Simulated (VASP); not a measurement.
BH2F3: relaxation of the atoms with PBE+D3(BJ)

The system is BH2F3.

```xyz
30
Lattice="7.9896 0.0000 0.0000 0.0000 7.9896 0.0000 0.0000 0.0000 7.9896" Properties=species:S:1:pos:R:3 pbc="T T T"
B     1.1282    5.1279    4.2164
B     4.5077    5.5800    1.8773
B     3.4277    2.4336    5.5342
B     7.8839    4.7480    0.6707
B     0.0466    0.8507    7.1056
F     1.6001    3.9014    4.0749
F    -0.0772    5.4283    3.7650
F     1.8616    6.0539    4.8094
F     4.6806    6.8680    1.6358
F     5.5541    4.8019    2.0936
F     3.2885    5.0702    1.9026
F     4.0528    1.6516    6.3972
F     3.4315    3.7440    5.7067
F     2.7988    1.9051    4.4987
F     7.6506    5.9950    1.0416
F     6.8748    3.9171    0.4746
F     9.1262    4.3319    0.4958
F     0.1964    1.5685    8.2054
F     1.1000    0.5424    6.3691
F    -1.1565    0.4412    6.7424
H     7.5163    7.9741    3.1119
H     7.5456    7.8408    2.3875
H     7.8298    1.8324    4.3650
H     7.4085    1.4300    4.8167
H     2.1599    6.1111    7.5265
H     2.4825    6.5396    7.0209
H     5.4389    7.0255    4.3705
H     5.9239    7.5803    4.3526
H     1.8549    0.8104    2.6000
H     1.5918    1.3105    2.1266
```

| Item | Value |
| --- | --- |
| Program | VASP 6.6.1 |
| Task | relaxation of the atoms |
| Functional | PBE |
| Dispersion | D3(BJ) |
| Potentials or basis | VASP PAW PBE potentials, release 64 (B, F, H) |
| Cutoff | 520 eV |
| k mesh | 1 × 1 × 1 |
| Occupations | fermi-dirac, width 0.05 eV |
| Spin | no spin polarisation |
| Dipole correction | no |
| Further INCAR settings | LREAL = Auto; ALGO = Normal; EDIFF = 1e-06; IBRION = 2; EDIFFG = -0.3; NSW = 35 |

| Property | Result |
| --- | --- |
| Energy gained by relaxing | 26.9 meV/atom |
| Ionic steps | 26 |
| Pressure after relaxing | 0.4 GPa |
| Largest force after relaxing | 0.286 eV/Å |
| Dispersion energy per atom | -0.028 eV |

Forces in eV/Å, atoms in the order of the input:
```
B    0.151  0.045 -0.050
B    0.237 -0.092 -0.132
B   -0.036 -0.082  0.079
B    0.071 -0.047  0.265
B   -0.054 -0.074  0.093
F    0.084 -0.092  0.061
F   -0.147  0.064  0.086
F   -0.012 -0.072 -0.029
F    0.047  0.096  0.018
F    0.022  0.002  0.010
F   -0.240  0.026  0.062
F    0.059 -0.032  0.063
F   -0.008  0.080 -0.026
F    0.071  0.031 -0.039
F   -0.018  0.106 -0.075
F   -0.166  0.013 -0.182
F   -0.038 -0.057 -0.128
F   -0.047  0.006  0.026
F    0.050  0.022 -0.099
F    0.002 -0.047 -0.040
H    0.002  0.012 -0.009
H   -0.057  0.002 -0.052
H   -0.070  0.007  0.050
H    0.008  0.100 -0.029
H    0.070  0.006 -0.003
H    0.013 -0.019  0.006
H   -0.034  0.040  0.076
H   -0.089 -0.039 -0.011
H    0.065  0.001  0.007
H    0.064 -0.007  0.002
```

Stress tensor (GPa, compression positive):
```
 0.48 -0.06  0.21
-0.06  0.31  0.02
 0.21  0.02  0.30
```

The path:
```csv
step,energy change (eV),largest force (eV/Å),pressure (GPa)
1,0.0000,0.9532,1.73
2,-0.0457,1.2963,0.43
3,-0.0798,0.7422,0.93
4,-0.1738,0.5299,0.58
5,-0.1946,0.8286,0.34
6,-0.2627,0.5477,0.63
7,-0.2806,0.6849,0.89
8,-0.3501,0.5246,1.01
9,-0.4298,1.1641,1.33
10,-0.4773,0.9569,1.17
11,-0.5729,0.4647,0.71
12,-0.5515,1.7215,-0.27
13,-0.5985,1.0052,0.30
14,-0.6398,0.5272,0.14
15,-0.6446,0.5869,0.07
16,-0.6638,0.4155,0.26
17,-0.6834,0.5787,0.73
18,-0.6997,0.3739,0.74
19,-0.7110,0.5500,0.76
20,-0.7261,0.5166,0.56
21,-0.7410,0.4895,0.09
22,-0.7572,0.4071,0.12
23,-0.7601,0.5201,0.14
24,-0.7777,0.3345,0.27
25,-0.7926,0.4399,0.54
26,-0.8074,0.2859,0.36
```

Final structure:
```
CELL_PARAMETERS angstrom
7.98957 0.00000 0.00000
0.00000 7.98957 0.00000
0.00000 0.00000 7.98957
ATOMIC_POSITIONS crystal
B 0.12578 0.65305 0.51304
B 0.54848 0.71036 0.25856
B 0.45731 0.28833 0.71002
B 0.98986 0.58585 0.05033
B 0.00602 0.09398 0.89976
F 0.16990 0.49669 0.47899
F 0.96809 0.69788 0.48987
F 0.23650 0.76298 0.57071
F 0.58887 0.85580 0.19057
F 0.66387 0.61456 0.33056
F 0.39243 0.65509 0.24976
F 0.52463 0.19380 0.82860
F 0.45226 0.45353 0.73018
F 0.39476 0.21824 0.57333
F 0.96667 0.74509 0.09206
F 0.86272 0.49528 0.99480
F 0.14046 0.51841 0.06765
F 0.02409 0.18580 0.03666
F 0.13790 0.06603 0.80257
F 0.85783 0.03052 0.86079
H 0.93982 0.00245 0.38054
H 0.93344 0.98661 0.28886
H 0.98150 0.25131 0.54317
H 0.90601 0.20889 0.58010
H 0.29476 0.76760 0.95501
H 0.32051 0.82584 0.88607
H 0.66243 0.87599 0.56849
H 0.72385 0.94334 0.54606
H 0.24860 0.10057 0.32044
H 0.21593 0.16320 0.25897
```

Levels at points of the mesh, in eV from the Fermi level:
| k point | band 63 | band 64 | band 65 | band 66 | band 67 | band 68 |
| --- | --- | --- | --- | --- | --- | --- |
| (0.00, 0.00, 0.00) | -1.67 | -1.64 | -1.23 | 6.46 | 7.20 | 7.55 |

It took 26 min on 1 thread of Intel(R) Xeon(R) Platinum 8259CL CPU @ 2.50GHz (Skylake/Cascade Lake), with other jobs on the host, peak memory 0.52 GiB.

Caveat: the k points lie up to 0.79 Å⁻¹ apart; the relaxation stopped at a loose force limit of 0.3 eV/Å, so its end isn't a converged minimum.
